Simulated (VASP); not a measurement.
Set up this calculation in VASP 6.6.1, as the native input.

```yaml
Task: single point
Functional: r2SCAN
Potentials_or_basis: VASP PAW PBE potentials, release 64 (W_sv, S)
Cutoff: 520 eV
k_mesh: 12 × 12 × 2
Occupations: gaussian, width 0.02 eV
Spin: no spin polarisation
Dipole_correction: no
Further_INCAR_settings: ALGO = Normal; EDIFF = 1e-06; NBANDS = 20
```

The system is WS2, a slab with vacuum.

```
W S
1.0
     3.32424    0.00000    0.00000
    -1.66212    2.87888    0.00000
     0.00000    0.00000   16.49307
W S
1 2
Cartesian
  0.0000 1.9193 0.0000
  1.6621 0.9596 14.9787
  1.6621 0.9596 1.5144
```

This cell differs from its parent crystal: biaxial strain in the a-b plane: +4.5 %, then relaxed in part.

The input as run:

POSCAR

```
WS2
1.0
    3.3242446803      0.0000000000      0.0000000000
   -1.6621223402      2.8788803416      0.0000000000
    0.0000000000      0.0000000000     16.4930700201
W S
1 2
Direct
    0.3333333333      0.6666666667      0.0000000000
    0.6666666667      0.3333333333      0.9081801431
    0.6666666667      0.3333333333      0.0918198569
```

INCAR.step1

```
SYSTEM = WS2
ALGO = Normal
EDIFF = 1E-4
ENCUT = 520
GGA = PE
ISMEAR = 0
LASPH = .True.
LCHARG = .False.
LREAL = .False.
LWAVE = .True.
NBANDS = 20
NELM = 100
PREC = Accurate
SIGMA = 0.02
```

INCAR.step2

```
SYSTEM = WS2
ALGO = Normal
EDIFF = 1E-6
ENCUT = 520
ISIF = 2
ISMEAR = 0
ISTART = 1
LASPH = .True.
LCHARG = .True.
LELF = .True.
LMIXTAU = .True.
LREAL = .False.
LVHAR = .True.
LWAVE = .False.
METAGGA = R2SCAN
NBANDS = 20
NELM = 100
PREC = Accurate
SIGMA = 0.02
```

KPOINTS

```
k-points
0
Gamma
  12 12 2
  0 0 0
```

Potentials or basis: VASP PAW PBE potentials, release 64 (W_sv, S).

Launch:

```bash
$ cat potpaw_PBE.64/W_sv/POTCAR potpaw_PBE.64/S/POTCAR > POTCAR
$ cp INCAR.step1 INCAR
$ mpirun -np 1 vasp_std > vasp.out
$ cp INCAR.step2 INCAR
$ mpirun -np 1 vasp_std > vasp.out
```

It gave:

```json
{
  "Largest force": "0.011 eV/Å",
  "Band gap on the k mesh": "0.85 eV (least direct gap 1.41 eV)"
}
```

Caveat: the cell differs from its parent crystal (biaxial strain in the a-b plane: +4.5 %, then relaxed in part); there is no dipole correction, which matters where the two faces differ; the PAW data sets were made with another functional, which shifts forces and pressure a little; spin-orbit coupling is left out, which moves the levels of the heavy elements.

It took 5.1 min on 1 thread of Intel(R) Xeon(R) 6975P-C (Granite Rapids), on a shared host, peak memory 0.4 GiB.
